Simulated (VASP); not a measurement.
# Ca2Ta (Fd-3m) in VASP: notebook, part 2 of 3

VASP 6.6.1.

**3. Single point, PBE**

This run uses another cell than the first one, of 27.42 Å³/atom.

Input file INCAR:

```
PREC = Accurate
ENCUT = 520
EDIFF = 1E-6
ISMEAR = 0
SIGMA = 0.1
LREAL = False
LASPH = True
NELM = 100
ALGO = Normal
ISIF = 2
LWAVE = False
LCHARG = False
GGA = PE
NBANDS = 40
```

Input file KPOINTS:

```
Automatic mesh
0
Gamma
  4 4 4
```

Input file POSCAR:

```
Ca2Ta
1.0
    0.0000000000      4.3490687698      4.3490687698
    4.3490687698      0.0000000000      4.3490687698
    4.3490687698      4.3490687698      0.0000000000
Ca Ta
4 2
Direct
    0.6250000000      0.6250000000      0.6250000000
    0.1250000000      0.6250000000      0.6250000000
    0.6250000000      0.6250000000      0.1250000000
    0.6250000000      0.1250000000      0.6250000000
    0.0000000000      0.0000000000      0.0000000000
    0.2500000000      0.2500000000      0.2500000000
```

Potentials or basis: VASP PAW PBE potentials, release 64 (Ca_sv, Ta_pv).

Launch:

```sh
cat potpaw_PBE.64/Ca_sv/POTCAR potpaw_PBE.64/Ta_pv/POTCAR > POTCAR
mpirun -np 1 vasp_std > vasp.out
```

OUTCAR:

```text
PREC = Accurate
   ENCUT = 520
   EDIFF = 1E-6
   ISMEAR = 0
   LREAL = False
   LASPH = True
   NELM = 100
   ISIF = 2
   GGA = PE

 ion  position               nearest neighbor table
   1  0.625  0.625  0.625-   2 3.08   3 3.08   4 3.08   3 3.08   4 3.08   2 3.08
   2  0.125  0.625  0.625-   1 3.08   3 3.08   4 3.08   1 3.08   3 3.08   4 3.08
   3  0.625  0.625  0.125-   1 3.08   1 3.08   2 3.08   4 3.08   4 3.08   2 3.08
   4  0.625  0.125  0.625-   1 3.08   3 3.08   1 3.08   2 3.08   3 3.08   2 3.08
   5  0.000  0.000  0.000-
   6  0.250  0.250  0.250-

  LATTYP: Found a face centered cubic cell.
 ALAT       =     8.6981375396

  Lattice vectors:

 A1 = (   0.0000000000,   4.3490687698,   4.3490687698)
 A2 = (   4.3490687698,   0.0000000000,   4.3490687698)
 A3 = (   4.3490687698,   4.3490687698,   0.0000000000)

Analysis of symmetry for initial positions (statically):
=====================================================================
 Subroutine PRICEL returns:
 Original cell was already a primitive cell.

 Routine SETGRP: Setting up the symmetry group for a
 face centered cubic supercell.

 Subroutine GETGRP returns: Found 48 space group operations
 (whereof 24 operations were pure point group operations)
 out of a pool of 48 trial point group operations.

The static configuration has the point symmetry T_d .
 The point group associated with its full space group is O_h .

Analysis of symmetry for dynamics (positions and initial velocities):
=====================================================================
 Subroutine PRICEL returns:
 Original cell was already a primitive cell.

 Routine SETGRP: Setting up the symmetry group for a
 face centered cubic supercell.

 Subroutine GETGRP returns: Found 48 space group operations
[... 112 lines left out ...]
   IALGO  =     38    algorithm
   IMIX   =      4    mixing-type and parameters
     AMIX     =   0.40;   BMIX     =  1.00
     AMIX_MAG =   1.60;   BMIX_MAG =  1.00
  volume/ion in A,a.u.               =      27.42       185.04
  Fermi-wavevector in a.u.,A,eV,Ry     =   1.182494  2.234591 19.024934  1.398293
  Thomas-Fermi vector in A             =   2.318747
   LORBIT       =      0    0 simple, 1 ext, 2 COOP (PROOUT), +10 PAW based schemes
   GGA     = PE    functional components
   LHFCALC =     F    Hartree Fock is set to
   AEXX    =    0.0000 exact exchange contribution
   IVDW    =     0    specifies the selected vdW correction
   LEPSILON=     F    determine dielectric tensor
   LRPA    =     F    only Hartree local field effects (RPA)
 non-spin polarized calculation
 Gauss-broadening in eV      SIGMA  =   0.10
  energy-cutoff  :      520.00
  volume of cell :      164.52
 maximum number of plane-waves:      4477
 NGX is ok and might be reduce to    48

 number of electron      62.0000004 magnetization

 Free energy of the ion-electron system (eV)
  ---------------------------------------------------
  ext. energy  EPLUGINS =         0.00000000
  ---------------------------------------------------
  free energy    TOTEN  =       -22.75025988 eV

  energy without entropy =      -22.66811707  energy(sigma->0) =      -22.70918847

 E-fermi :   3.3694     XC(G=0):  -9.6684

 val. band max:        3.3343160351   @ k =   0.0000   0.0000   0.0000
 cond. band min:       3.3839097460   @ k =   0.5000   0.0000   0.0000
 fundamental gap:      0.0495937109
 Fermi energy:         3.3694023513

 k-point     1 :       0.0000    0.0000    0.0000
  band No.  band energies     occupation
      1     -37.6287      2.00000
      2     -37.4510      2.00000
      3     -37.4510      2.00000
      4     -37.4510      2.00000
      5     -31.5475      2.00000
      6     -31.5475      2.00000
[... 333 lines left out ...]
     39       5.1029      0.00000
     40       5.1029      0.00000

------------------------ aborting loop because EDIFF is reached ----------------------------------------

  FORCE on cell =-STRESS in cart. coord.  units (eV):
  Direction    XX          YY          ZZ          XY          YZ          ZX
  --------------------------------------------------------------------------------------
  -------------------------------------------------------------------------------------
  Total        0.0478717      0.0478717      0.0478717      0.0000000     -0.0000000      0.0000000
  in kB        0.4661979      0.4661979      0.4661979      0.0000000     -0.0000000      0.0000000
  external PRESSURE =       0.4661979 kB  Pullay stress =       0.0000000 kB

 VOLUME and BASIS-vectors are now :
 -----------------------------------------------------------------------------
  energy-cutoff  :      520.00
  volume of cell :      164.52
      direct lattice vectors                 reciprocal lattice vectors
     0.000000000  4.349068770  4.349068770    -0.114967140  0.114967140  0.114967140
     4.349068770  0.000000000  4.349068770     0.114967140 -0.114967140  0.114967140
     4.349068770  4.349068770  0.000000000     0.114967140  0.114967140 -0.114967140

 POSITION                                       TOTAL-FORCE (eV/Angst)
 -----------------------------------------------------------------------------------
      5.43634      5.43634      5.43634        -0.000000     -0.000000      0.000000
      5.43634      3.26180      3.26180        -0.000000     -0.000000      0.000000
      3.26180      3.26180      5.43634        -0.000000     -0.000000      0.000000
      3.26180      5.43634      3.26180        -0.000000     -0.000000      0.000000
      0.00000      0.00000      0.00000        -0.000000     -0.000000     -0.000000
      2.17453      2.17453      2.17453         0.000000      0.000000      0.000000
 -----------------------------------------------------------------------------------
    total drift:                                0.000000      0.000000     -0.000000

  FREE ENERGIE OF THE ION-ELECTRON SYSTEM (eV)
  ---------------------------------------------------
  free  energy   TOTEN  =       -22.7502598774 eV

  energy  without entropy=      -22.6681170670  energy(sigma->0) =      -22.70918847
```

stdout:

```text
POSCAR found type information on POSCAR CaTa
 POSCAR found :  2 types and       6 ions
 scaLAPACK will be used
 LDA part: xc-table for (Slater+PW92), standard interpolation
 POSCAR, INCAR and KPOINTS ok, starting setup
 FFT: planning ... GRIDC
 FFT: planning ... GRID_SOFT
 FFT: planning ... GRID
 WAVECAR not read
 entering main loop
```

Wall time 52 s (1 thread of Intel Xeon 6975P-C (Granite Rapids), shared host); peak memory 0.33 GiB.

What came out:

| Item | Value |
| --- | --- |
| Free energy | -22.7503 eV |
| Pressure | 0.0 GPa |
| Band gap on the k mesh | zero (bands 31 and 32 overlap by 0.36 eV) |

Caveat: spin-orbit coupling is left out, which moves the levels of the heavy elements.

**4. Single point, PBE**

This run uses another cell than the first one, of 27.42 Å³/atom.

Input file INCAR:

```
ALGO     = Fast           # electronic algorithm
EDIFF    = 1E-7           # SCF threshold, eV
ENCUT    = 520            # plane-wave cutoff, eV
GGA      = PE             # functional
ISIF     = 2              # what is computed and relaxed
ISMEAR   = 0              # smearing method
LASPH    = T              # aspherical terms in the spheres
LCHARG   = F              # write CHGCAR
LREAL    = F              # projectors in reciprocal space
LWAVE    = F              # write WAVECAR
NBANDS   = 40             # bands
NELM     = 60             # most SCF steps
PREC     = Accurate       # precision mode
SIGMA    = 0.1            # smearing width, eV
```

Input file KPOINTS:

```
k-points
0
Gamma
  8 8 8
```

Input file POSCAR:

```
Ca2Ta
1.0
    0.0000000000      4.3490687698      4.3490687698
    4.3490687698      0.0000000000      4.3490687698
    4.3490687698      4.3490687698      0.0000000000
Ca Ta
4 2
Direct
    0.1250000000      0.1250000000      0.1250000000
    0.6250000000      0.1250000000      0.1250000000
    0.1250000000      0.1250000000      0.6250000000
    0.1250000000      0.6250000000      0.1250000000
    0.5000000000      0.5000000000      0.5000000000
    0.7500000000      0.7500000000      0.7500000000
```

Potentials or basis: VASP PAW PBE potentials, release 64 (Ca_sv, Ta_pv).

Launch:

```sh
cat potpaw_PBE.64/Ca_sv/POTCAR potpaw_PBE.64/Ta_pv/POTCAR > POTCAR
mpirun -np 1 vasp_std > vasp.out
```

OUTCAR:

```text
EDIFF = 1E-7
   ENCUT = 520
   GGA = PE
   ISIF = 2
   ISMEAR = 0
   LASPH = T
   LREAL = F
   NELM = 60
   PREC = Accurate

 ion  position               nearest neighbor table
   1  0.125  0.125  0.125-   2 3.08   3 3.08   4 3.08   3 3.08   4 3.08   2 3.08
   2  0.625  0.125  0.125-   1 3.08   3 3.08   4 3.08   1 3.08   3 3.08   4 3.08
   3  0.125  0.125  0.625-   1 3.08   1 3.08   2 3.08   4 3.08   4 3.08   2 3.08
   4  0.125  0.625  0.125-   1 3.08   3 3.08   1 3.08   2 3.08   3 3.08   2 3.08
   5  0.500  0.500  0.500-
   6  0.750  0.750  0.750-

  LATTYP: Found a face centered cubic cell.
 ALAT       =     8.6981375396

  Lattice vectors:

 A1 = (   0.0000000000,   4.3490687698,   4.3490687698)
 A2 = (   4.3490687698,   0.0000000000,   4.3490687698)
 A3 = (   4.3490687698,   4.3490687698,   0.0000000000)

Analysis of symmetry for initial positions (statically):
=====================================================================
 Subroutine PRICEL returns:
 Original cell was already a primitive cell.

 Routine SETGRP: Setting up the symmetry group for a
 face centered cubic supercell.

 Subroutine GETGRP returns: Found 48 space group operations
 (whereof 24 operations were pure point group operations)
 out of a pool of 48 trial point group operations.

The static configuration has the point symmetry T_d .
 The point group associated with its full space group is O_h .

Analysis of symmetry for dynamics (positions and initial velocities):
=====================================================================
 Subroutine PRICEL returns:
 Original cell was already a primitive cell.

 Routine SETGRP: Setting up the symmetry group for a
 face centered cubic supercell.

 Subroutine GETGRP returns: Found 48 space group operations
 (whereof 24 operations were pure point group operations)
 out of a pool of 48 trial point group operations.

The dynamic configuration has the point symmetry T_d .
 The point group associated with its full space group is O_h .

 Subroutine INISYM returns: Found 48 space group operations
 (whereof 24 operations are pure point group operations),
 and found     1 'primitive' translations

----------------------------------------------------------------------------------------

                                     Primitive cell

  volume of cell :     164.5200

  direct lattice vectors                    reciprocal lattice vectors
     0.000000000  4.349068770  4.349068770    -0.114967140  0.114967140  0.114967140
     4.349068770  0.000000000  4.349068770     0.114967140 -0.114967140  0.114967140
     4.349068770  4.349068770  0.000000000     0.114967140  0.114967140 -0.114967140

  length of vectors
     6.150512038  6.150512038  6.150512038     0.199128928  0.199128928  0.199128928

  position of ions in fractional coordinates (direct lattice)
     0.125000000  0.125000000  0.125000000
     0.625000000  0.125000000  0.125000000
     0.125000000  0.125000000  0.625000000
     0.125000000  0.625000000  0.125000000
     0.500000000  0.500000000  0.500000000
     0.750000000  0.750000000  0.750000000

  ion indices of the primitive-cell ions
[... 35 lines left out ...]
            Coordinates               Weight
  0.000000  0.000000  0.000000      1.000000
  0.125000  0.000000  0.000000      8.000000
  0.250000  0.000000  0.000000      8.000000
  0.375000  0.000000  0.000000      8.000000
  0.500000  0.000000  0.000000      4.000000
  0.125000  0.125000  0.000000      6.000000
[... 16 lines left out ...]
  0.500000  0.250000  0.125000     48.000000
 -0.375000  0.250000  0.125000     24.000000
 [... further k-points ...]
   k-points           NKPTS =     29   k-points in BZ     NKDIM =     29   number of bands    NBANDS=     40
   number of dos      NEDOS =    301   number of ions     NIONS =      6
   total plane-waves  NPLWV = 110592
   dimension x,y,z NGX =    48 NGY =   48 NGZ =   48
   dimension x,y,z NGXF=    96 NGYF=   96 NGZF=   96
   ions per type =               4   2
   NGX,Y,Z   is equivalent  to a cutoff of  12.97, 12.97, 12.97 a.u.
   NGXF,Y,Z  is equivalent  to a cutoff of  25.95, 25.95, 25.95 a.u.
 SYSTEM =  unknown system
   PREC   = accura    normal or accurate (medium, high low for compatibility)
   ISTART =      0    job   : 0-new  1-cont  2-samecut
   ICHARG =      2    charge: 1-file 2-atom 10-const
   ISPIN  =      1    spin polarized calculation?
   LNONCOLLINEAR =      F non collinear calculations
   LSORBIT =      F    spin-orbit coupling
   LASPH  =      T    aspherical Exc in radial PAW
   ENCUT  =  520.0 eV  38.22 Ry    6.18 a.u.  11.44 11.44 11.44*2*pi/ulx,y,z
   NELM   =     60;   NELMIN=  2; NELMDL= -5     # of ELM steps
   EDIFF  = 0.1E-06   stopping-criterion for ELM
   LREAL  =      F    real-space projection
   EDIFFG = 0.1E-05   stopping-criterion for IOM
   NSW    =      0    number of steps for IOM
   IBRION =     -1    ionic relax: 0-MD 1-quasi-New 2-CG
   NFREE  =      0    steps in history (QN), initial steepest desc. (CG)
   ISIF   =      2    stress and relaxation
   ISYM   =      2    0-nonsym 1-usesym 2-fastsym
   POTIM  = 0.5000    time-step for ionic-motion
   TEBEG  =    0.0;   TEEND  =   0.0 temperature during run
   PSTRESS=    0.0 pullay stress
   NELECT =      62.0000    total number of electrons
   NUPDOWN=      -1.0000    fix difference up-down
   EMIN   =  10.00;   EMAX   =-10.00  energy-range for DOS
   EFERMI =   0.00;   METHOD = LEGACY
   ISMEAR =     0;   SIGMA  =   0.10  broadening in eV -4-tet -1-fermi 0-gaus
   EFERMI_NEDOS =   21; number of points for ismear=-14 and -15
   IALGO  =     68    algorithm
   IMIX   =      4    mixing-type and parameters
     AMIX     =   0.40;   BMIX     =  1.00
     AMIX_MAG =   1.60;   BMIX_MAG =  1.00
  volume/ion in A,a.u.               =      27.42       185.04
  Fermi-wavevector in a.u.,A,eV,Ry     =   1.182494  2.234591 19.024934  1.398293
  Thomas-Fermi vector in A             =   2.318747
   LORBIT       =      0    0 simple, 1 ext, 2 COOP (PROOUT), +10 PAW based schemes
   GGA     = PE    functional components
   LHFCALC =     F    Hartree Fock is set to
   AEXX    =    0.0000 exact exchange contribution
   IVDW    =     0    specifies the selected vdW correction
   LEPSILON=     F    determine dielectric tensor
   LRPA    =     F    only Hartree local field effects (RPA)
 non-spin polarized calculation
 RMM-DIIS sequential band-by-band and
 Gauss-broadening in eV      SIGMA  =   0.10
  energy-cutoff  :      520.00
  volume of cell :      164.52
 maximum number of plane-waves:      4477
 NGX is ok and might be reduce to    48

 number of electron      62.0000004 magnetization

 Free energy of the ion-electron system (eV)
  ---------------------------------------------------
  ext. energy  EPLUGINS =         0.00000000
  ---------------------------------------------------
  free energy    TOTEN  =       -22.76659628 eV

  energy without entropy =      -22.69732495  energy(sigma->0) =      -22.73196061

 E-fermi :   3.3535     XC(G=0):  -9.6682

 val. band max:        3.3480478777   @ k =   0.5000   0.3750   0.1250
 cond. band min:       3.3753775778   @ k =   0.5000   0.3750   0.0000
 fundamental gap:      0.0273297001
 Fermi energy:         3.3534926226

 k-point     1 :       0.0000    0.0000    0.0000
  band No.  band energies     occupation
      1     -37.6326      2.00000
      2     -37.4549      2.00000
      3     -37.4549      2.00000
      4     -37.4549      2.00000
      5     -31.5396      2.00000
      6     -31.5396      2.00000
[... 1021 lines left out ...]
     39       5.0429      0.00000
     40       5.1442      0.00000

 [... further k-points ...]

------------------------ aborting loop because EDIFF is reached ----------------------------------------

  FORCE on cell =-STRESS in cart. coord.  units (eV):
  Direction    XX          YY          ZZ          XY          YZ          ZX
  --------------------------------------------------------------------------------------
  -------------------------------------------------------------------------------------
  Total        0.0089553      0.0089553      0.0089553      0.0000000     -0.0000000      0.0000000
  in kB        0.0872109      0.0872109      0.0872109      0.0000000     -0.0000000      0.0000000
  external PRESSURE =       0.0872109 kB  Pullay stress =       0.0000000 kB

 VOLUME and BASIS-vectors are now :
 -----------------------------------------------------------------------------
  energy-cutoff  :      520.00
  volume of cell :      164.52
      direct lattice vectors                 reciprocal lattice vectors
     0.000000000  4.349068770  4.349068770    -0.114967140  0.114967140  0.114967140
     4.349068770  0.000000000  4.349068770     0.114967140 -0.114967140  0.114967140
     4.349068770  4.349068770  0.000000000     0.114967140  0.114967140 -0.114967140

 POSITION                                       TOTAL-FORCE (eV/Angst)
 -----------------------------------------------------------------------------------
      1.08727      1.08727      1.08727        -0.000000      0.000000      0.000000
      1.08727      3.26180      3.26180        -0.000000      0.000000      0.000000
      3.26180      3.26180      1.08727        -0.000000      0.000000      0.000000
      3.26180      1.08727      3.26180        -0.000000      0.000000      0.000000
      4.34907      4.34907      4.34907        -0.000000     -0.000000      0.000000
      6.52360      6.52360      6.52360         0.000000      0.000000     -0.000000
 -----------------------------------------------------------------------------------
    total drift:                                0.000000      0.000000      0.000000

  FREE ENERGIE OF THE ION-ELECTRON SYSTEM (eV)
  ---------------------------------------------------
  free  energy   TOTEN  =       -22.7665962832 eV

  energy  without entropy=      -22.6973249464  energy(sigma->0) =      -22.73196061
```

Wall time 4 min (1 thread of Intel Xeon 6975P-C (Granite Rapids), shared host); peak memory 0.42 GiB.

What came out:

* Free energy: -22.7666 eV
* Pressure: 0.0 GPa
* Band gap on the k mesh: zero (bands 31 and 32 overlap by 0.36 eV)

Caveat: spin-orbit coupling is left out, which moves the levels of the heavy elements.

[end of part 2 of 3]

The gap in the log of VASP goes by the Fermi energy; the results here count the filled bands.